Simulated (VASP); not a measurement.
# BeH2 (P6/mmm) in VASP: further runs

The runs below take BeH2 through relaxation of cell and atoms, single point, with PBE.

Program: VASP 6.6.1. These are calculated values, not measurements. Logs are shortened: lines on timing, memory, paths and dates and some standing lists are left out, and cuts for length are marked.

**1. The cell of the first run**

Symmetry: P6/mmm, No. 191, hexagonal system. The conventional cell has a = 3.366 Å, b = 3.366 Å, c = 4.887 Å, α = 90.00°, β = 90.00°, γ = 120.00°. Within 1.9 Å of Be (site symmetry 6mm) lie 1 H at 1.42 Å. Within 2.2 Å of H (site symmetry mmm) lie 6 H at 1.68 Å. H (site symmetry 6/mmm) has 2 Be at 1.42 Å and 6 H at 1.68 Å within 1.9 Å.

**2. Relaxation of cell and atoms, PBE**

File INCAR:

```
SYSTEM = BeH2
ALGO = Normal ; EDIFF = 1E-7
EDIFFG = -0.08 ; ENCUT = 910
GGA = PE ; GGA_COMPAT = .False.
IBRION = 2 ; ISIF = 3
ISMEAR = 0 ; LASPH = .True.
LCHARG = .False. ; LREAL = .False.
LWAVE = .False. ; NELM = 120
NELMIN = 4 ; NSW = 36
PREC = Accurate ; SIGMA = 0.15
```

File KPOINTS:

```
k-points
0
Gamma
  4 4 3
  0 0 0
```

File POSCAR:

```
BeH2
1.0
    3.3664608500      0.0000000000      0.0000000000
   -1.6832304300      2.9154406200      0.0000000000
    0.0000000000      0.0000000000      4.8868713300
Be H
2 4
Direct
    0.0000000000      0.0000000000      0.7098052900
    0.0000000000      0.0000000000      0.2901947100
    0.5000000000      0.0000000000      0.0000000000
    0.0000000000      0.5000000000      0.0000000000
    0.5000000000      0.5000000000      0.0000000000
    0.0000000000      0.0000000000      0.0000000000
```

Potentials or basis: VASP PAW PBE potentials, release 64 (Be, H_h).

Launch:

```bash
$ cat potpaw_PBE.64/Be/POTCAR potpaw_PBE.64/H_h/POTCAR > POTCAR
$ mpirun -np 1 vasp_std > vasp.out
```

OUTCAR:

```text
SYSTEM = BeH2
   EDIFF = 1E-7
   EDIFFG = -0.08
   ENCUT = 910
   GGA = PE
   IBRION = 2
   ISIF = 3
   ISMEAR = 0
   LASPH = .True.
   LREAL = .False.
   NELM = 120
   NELMIN = 4
   NSW = 36
   PREC = Accurate

 ion  position               nearest neighbor table
   1  0.000  0.000  0.710-   6 1.42   2 2.05
   2  0.000  0.000  0.290-   6 1.42   1 2.05
   3  0.500  0.000  0.000-
   4  0.000  0.500  0.000-
   5  0.500  0.500  0.000-
   6  0.000  0.000  0.000-   1 1.42   2 1.42

  LATTYP: Found a hexagonal cell.
 ALAT       =     3.3664608500
 C/A-ratio  =     1.4516346834

  Lattice vectors:

 A1 = (   3.3664608500,   0.0000000000,   0.0000000000)
 A2 = (  -1.6832304300,   2.9154406200,   0.0000000000)
 A3 = (   0.0000000000,   0.0000000000,   4.8868713300)

Analysis of symmetry for initial positions (statically):
=====================================================================
 Subroutine PRICEL returns:
 Original cell was already a primitive cell.

 Routine SETGRP: Setting up the symmetry group for a
 hexagonal supercell.

 Subroutine GETGRP returns: Found 24 space group operations
 (whereof 24 operations were pure point group operations)
 out of a pool of 24 trial point group operations.

The static configuration has the point symmetry D_6h.

Analysis of symmetry for dynamics (positions and initial velocities):
=====================================================================
 Subroutine PRICEL returns:
 Original cell was already a primitive cell.

 Routine SETGRP: Setting up the symmetry group for a
 hexagonal supercell.

 Subroutine GETGRP returns: Found 24 space group operations
 (whereof 24 operations were pure point group operations)
 out of a pool of 24 trial point group operations.

The dynamic configuration has the point symmetry D_6h.

 Subroutine INISYM returns: Found 24 space group operations
 (whereof 24 operations are pure point group operations),
 and found     1 'primitive' translations

----------------------------------------------------------------------------------------

                                     Primitive cell

  volume of cell :      47.9633

  direct lattice vectors                    reciprocal lattice vectors
     3.366460850  0.000000000  0.000000000     0.297047863  0.171500664  0.000000000
    -1.683230430  2.915440620  0.000000000     0.000000000  0.343001327  0.000000000
     0.000000000  0.000000000  4.886871330     0.000000000  0.000000000  0.204629902

  length of vectors
     3.366460850  3.366460855  4.886871330     0.343001327  0.343001327  0.204629902

  position of ions in fractional coordinates (direct lattice)
     0.000000000  0.000000000  0.709805290
     0.000000000  0.000000000  0.290194710
     0.500000000  0.000000000  0.000000000
     0.000000000  0.500000000  0.000000000
     0.500000000  0.500000000  0.000000000
     0.000000000  0.000000000  0.000000000

  ion indices of the primitive-cell ions
   primitive index   ion index
                 1           1
                 2           2
                 3           3
                 4           4
                 5           5
                 6           6

----------------------------------------------------------------------------------------

 KPOINTS: k-points

Automatic generation of k-mesh.
 Grid dimensions read from file:
 generate k-points for:    4    4    3

 Generating k-lattice:

  Cartesian coordinates                     Fractional coordinates (reciprocal lattice)
     0.074261966  0.042875166  0.000000000     0.250000000  0.000000000  0.000000000
     0.000000000  0.085750332  0.000000000     0.000000000  0.250000000  0.000000000
     0.000000000  0.000000000  0.068209967     0.000000000  0.000000000  0.333333333

  Length of vectors
     0.085750332  0.085750332  0.068209967

  Shift w.r.t. Gamma in fractional coordinates (k-lattice)
     0.000000000  0.000000000  0.000000000

 Subroutine IBZKPT returns following result:
 ===========================================

 Found      8 irreducible k-points:

 Following reciprocal coordinates:
            Coordinates               Weight
  0.000000  0.000000  0.000000      1.000000
  0.250000  0.000000  0.000000      6.000000
  0.500000  0.000000  0.000000      3.000000
  0.250000  0.250000  0.000000      6.000000
  0.000000  0.000000  0.333333      2.000000
  0.250000  0.000000  0.333333     12.000000
  0.500000  0.000000  0.333333      6.000000
  0.250000  0.250000  0.333333     12.000000
   k-points           NKPTS =      8   k-points in BZ     NKDIM =      8   number of bands    NBANDS=      8
   number of dos      NEDOS =    301   number of ions     NIONS =      6
   total plane-waves  NPLWV =  62208
   dimension x,y,z NGX =    36 NGY =   36 NGZ =   48
   dimension x,y,z NGXF=    72 NGYF=   72 NGZF=   96
   ions per type =               2   4
   NGX,Y,Z   is equivalent  to a cutoff of  17.78, 17.78, 16.33 a.u.
   NGXF,Y,Z  is equivalent  to a cutoff of  35.56, 35.56, 32.66 a.u.
 SYSTEM =  BeH2
   PREC   = accura    normal or accurate (medium, high low for compatibility)
   ISTART =      0    job   : 0-new  1-cont  2-samecut
   ICHARG =      2    charge: 1-file 2-atom 10-const
   ISPIN  =      1    spin polarized calculation?
   LNONCOLLINEAR =      F non collinear calculations
   LSORBIT =      F    spin-orbit coupling
   LASPH  =      T    aspherical Exc in radial PAW
   ENCUT  =  910.0 eV  66.88 Ry    8.18 a.u.   8.28  8.28 12.02*2*pi/ulx,y,z
   NELM   =    120;   NELMIN=  4; NELMDL= -5     # of ELM steps
   EDIFF  = 0.1E-06   stopping-criterion for ELM
   LREAL  =      F    real-space projection
   EDIFFG = -.8E-01   stopping-criterion for IOM
   NSW    =     36    number of steps for IOM
   IBRION =      2    ionic relax: 0-MD 1-quasi-New 2-CG
   NFREE  =      1    steps in history (QN), initial steepest desc. (CG)
   ISIF   =      3    stress and relaxation
   ISYM   =      2    0-nonsym 1-usesym 2-fastsym
   POTIM  = 0.5000    time-step for ionic-motion
   TEBEG  =    0.0;   TEEND  =   0.0 temperature during run
   PSTRESS=    0.0 pullay stress
   NELECT =       8.0000    total number of electrons
   NUPDOWN=      -1.0000    fix difference up-down
   EMIN   =  10.00;   EMAX   =-10.00  energy-range for DOS
   EFERMI =   0.00;   METHOD = LEGACY
   ISMEAR =     0;   SIGMA  =   0.15  broadening in eV -4-tet -1-fermi 0-gaus
   EFERMI_NEDOS =   21; number of points for ismear=-14 and -15
   IALGO  =     38    algorithm
   IMIX   =      4    mixing-type and parameters
     AMIX     =   0.40;   BMIX     =  1.00
     AMIX_MAG =   1.60;   BMIX_MAG =  1.00
  volume/ion in A,a.u.               =       7.99        53.95
  Fermi-wavevector in a.u.,A,eV,Ry     =   0.901160  1.702946 11.049148  0.812089
  Thomas-Fermi vector in A             =   2.024207
   LORBIT       =      0    0 simple, 1 ext, 2 COOP (PROOUT), +10 PAW based schemes
   GGA     = PE    functional components
   LHFCALC =     F    Hartree Fock is set to
   AEXX    =    0.0000 exact exchange contribution
   IVDW    =     0    specifies the selected vdW correction
   LEPSILON=     F    determine dielectric tensor
   LRPA    =     F    only Hartree local field effects (RPA)
 conjugate gradient relaxation of ions
 non-spin polarized calculation
 Gauss-broadening in eV      SIGMA  =   0.15
  energy-cutoff  :      910.00
  volume of cell :       47.96
 maximum number of plane-waves:      3006
 NGX is ok and might be reduce to    36
   NGX = 17   NGY = 17   NGZ = 25

--------------------------------------- Ionic step        1  -------------------------------------------

 number of electron       8.0000000 magnetization

 Free energy of the ion-electron system (eV)
  ---------------------------------------------------
  ext. energy  EPLUGINS =         0.00000000
  ---------------------------------------------------
  free energy    TOTEN  =       -13.41026717 eV

  energy without entropy =      -13.39551330  energy(sigma->0) =      -13.40289024

------------------------ aborting loop because EDIFF is reached ----------------------------------------

  FORCE on cell =-STRESS in cart. coord.  units (eV):
  Direction    XX          YY          ZZ          XY          YZ          ZX
  --------------------------------------------------------------------------------------
  -------------------------------------------------------------------------------------
  Total       -1.6370310     -1.6370310     -0.7751667      0.0000000      0.0000000      0.0000000
  in kB      -54.6838163    -54.6838164    -25.8938745      0.0000001      0.0000000      0.0000000
  external PRESSURE =     -45.0871691 kB  Pullay stress =       0.0000000 kB
[... 101 lines left out ...]
  FREE ENERGIE OF THE ION-ELECTRON SYSTEM (eV)
  ---------------------------------------------------
  free  energy   TOTEN  =       -13.4857020989 eV

  energy  without entropy=      -13.4761030745  energy(sigma->0) =      -13.48090259

 E-fermi :   3.5335     XC(G=0):  -9.3082

 val. band max:        3.4184934287   @ k =   0.5000   0.0000   0.3333
 cond. band min:       3.6056823319   @ k =   0.2500   0.2500   0.0000
 fundamental gap:      0.1871889032
 Fermi energy:         3.5335419052

 k-point     1 :       0.0000    0.0000    0.0000
  band No.  band energies     occupation
      1     -11.0982      2.00000
      2      -1.9872      2.00000
      3       0.5974      2.00000
      4       4.5704      0.00000
      5       6.6139      0.00000
      6       6.6139      0.00000
      7       8.2921      0.00000
      8       8.2921      0.00000
[... 67 lines left out ...]
 k-point     8 :       0.2500    0.2500    0.3333
  band No.  band energies     occupation
      1      -7.5280      2.00000
      2      -3.0593      2.00000
      3      -1.7932      2.00000
      4       0.2229      2.00000
      5       3.6368      0.33036
      6       4.8610      0.00000
      7       6.6623      0.00000
      8       8.5716      0.00000

 E-fermi :   3.4747     XC(G=0): -10.0172

 val. band max:        3.3601389895   @ k =   0.2500   0.2500   0.0000
 cond. band min:       3.5158492683   @ k =   0.5000   0.0000   0.0000
 fundamental gap:      0.1557102788
 Fermi energy:         3.4746626831

 k-point     1 :       0.0000    0.0000    0.0000
  band No.  band energies     occupation
      1     -12.1547      2.00000
      2      -2.4760      2.00000
      3      -0.6960      2.00000
      4       9.4092      0.00000
      5      11.4745      0.00000
      6      11.4849      0.00000
      7      12.1529      0.00000
      8      12.1529      0.00000
[... 67 lines left out ...]
 k-point     8 :       0.2500    0.2500    0.3333
  band No.  band energies     occupation
      1      -7.0841      2.00000
      2      -0.7534      2.00000
      3       0.0315      2.00000
      4       0.9691      2.00000
      5       5.3205      0.00000
      6       6.6099      0.00000
      7       7.0075      0.00000
      8       8.7290      0.00000

[... ionic steps 4 to 20 ...]

--------------------------------------- Ionic step       21  -------------------------------------------

 number of electron       8.0000000 magnetization

------------------------ aborting loop because EDIFF is reached ----------------------------------------
[... 75 lines left out ...]
--------------------------------------- Ionic step       23  -------------------------------------------

 number of electron       8.0000000 magnetization

 Free energy of the ion-electron system (eV)
  ---------------------------------------------------
  ext. energy  EPLUGINS =         0.00000000
  ---------------------------------------------------
  free energy    TOTEN  =       -14.94968458 eV

  energy without entropy =      -14.93566922  energy(sigma->0) =      -14.94267690

 E-fermi :   3.2609     XC(G=0):  -9.9213

 val. band max:        3.1374052566   @ k =   0.2500   0.2500   0.0000
 cond. band min:       3.2995884668   @ k =   0.5000   0.0000   0.0000
 fundamental gap:      0.1621832102
 Fermi energy:         3.2608604206

 k-point     1 :       0.0000    0.0000    0.0000
  band No.  band energies     occupation
      1     -12.0435      2.00000
      2      -2.6252      2.00000
      3      -0.8878      2.00000
      4       8.9013      0.00000
      5      10.9272      0.00000
      6      11.2152      0.00000
      7      11.9054      0.00000
      8      11.9054      0.00000
[... 108 lines left out ...]
  FREE ENERGIE OF THE ION-ELECTRON SYSTEM (eV)
  ---------------------------------------------------
  free  energy   TOTEN  =       -14.9496845782 eV

  energy  without entropy=      -14.9356692232  energy(sigma->0) =      -14.94267690

 reached required accuracy - stopping structural energy minimisation
```

It took 99 s on 1 thread of AMD EPYC 9R45 (Zen 5), shared host; peak memory 0.21 GiB.

Results:

| Quantity | Value |
| --- | --- |
| Free energy | -14.9497 eV |
| Relaxed volume | 5.70 Å³/atom |
| Relaxed cell | a = 2.686 Å, b = 2.686 Å, c = 5.467 Å, α = 90.00°, β = 90.00°, γ = 120.00° |
| Space group after relaxing (to 0.05 Å) | P6/mmm (No. 191) |
| Energy gained by relaxing | 256.6 meV/atom |
| Ionic steps | 23 |
| Pressure after relaxing | 0.7 GPa |
| Largest force after relaxing | 0.074 eV/Å |
| Band gap on the k mesh | zero (band 4 reaches 8.90 eV, above the bottom of band 5 at 3.14 eV) |

Forces on the atoms (eV/Å):
```
Be   0.000  0.000 -0.074
Be   0.000  0.000  0.074
H    0.000  0.000  0.000
H    0.000  0.000  0.000
H    0.000  0.000  0.000
H    0.000  0.000  0.000
```

Stress tensor (GPa, compression positive):
```
 1.36  0.00  0.00
 0.00  1.36  0.00
 0.00  0.00 -0.50
```

Step by step:
| step | energy change (eV) | largest force (eV/Å) | pressure (GPa) | volume (Å³) |
| --- | --- | --- | --- | --- |
| 1 | 0.0000 | 0.6185 | -4.51 | 47.96 |
| 2 | -0.0616 | 0.0386 | -3.25 | 46.42 |
| 3 | -0.0754 | 0.3988 | -2.21 | 45.38 |
| 4 | -0.1067 | 0.2834 | -1.45 | 44.02 |
| 5 | -0.1600 | 0.0601 | 1.43 | 40.11 |
| 6 | -0.6155 | 0.8008 | 9.43 | 32.87 |
| 7 | 1.5938 | 4.3443 | 94.51 | 20.70 |
| 8 | -0.7511 | 0.2211 | 15.67 | 30.65 |
| 9 | -0.7698 | 0.1163 | 19.47 | 29.60 |
| 10 | -0.7725 | 0.1468 | 19.74 | 29.53 |
| 11 | -0.7793 | 0.2392 | 20.57 | 29.32 |
| 12 | -0.7861 | 0.4290 | 22.31 | 28.89 |
| 13 | -0.7946 | 0.4178 | 22.17 | 28.91 |
| 14 | -0.8197 | 0.3850 | 21.74 | 28.98 |
| 15 | -0.8682 | 0.3216 | 20.92 | 29.11 |
| 16 | -0.9587 | 0.2033 | 19.33 | 29.38 |
| 17 | -1.1148 | 0.0004 | 16.38 | 29.92 |
| 18 | -1.3387 | 0.2663 | 11.31 | 31.00 |
| 19 | -1.5262 | 0.1664 | 3.32 | 33.17 |
| 20 | -1.5332 | 0.1308 | 2.00 | 33.64 |
| 21 | -1.5335 | 0.1246 | 1.67 | 33.76 |
| 22 | -1.5353 | 0.1108 | 1.43 | 33.86 |
| 23 | -1.5394 | 0.0739 | 0.74 | 34.17 |

Final structure:
```xyz
6
Lattice="2.6865 0.0000 0.0000 -1.3432 2.3266 0.0000 0.0000 0.0000 5.4671" Properties=species:S:1:pos:R:3 pbc="T T T"
Be    0.0000    0.0000    3.8134
Be    0.0000    0.0000    1.6537
H     1.3432    0.0000    5.4671
H    -0.6716    1.1633    5.4671
H     0.6716    1.1633    5.4671
H     0.0000    0.0000    5.4671
```

Caveat: the k points lie up to 0.68 Å⁻¹ apart in the final cell; the volume moved by over 15 % at a fixed basis, so the end points are rough; the relaxation stopped at a loose force limit of 0.08 eV/Å, so its end isn't a converged minimum.

(Continued in part 2 of 2.)
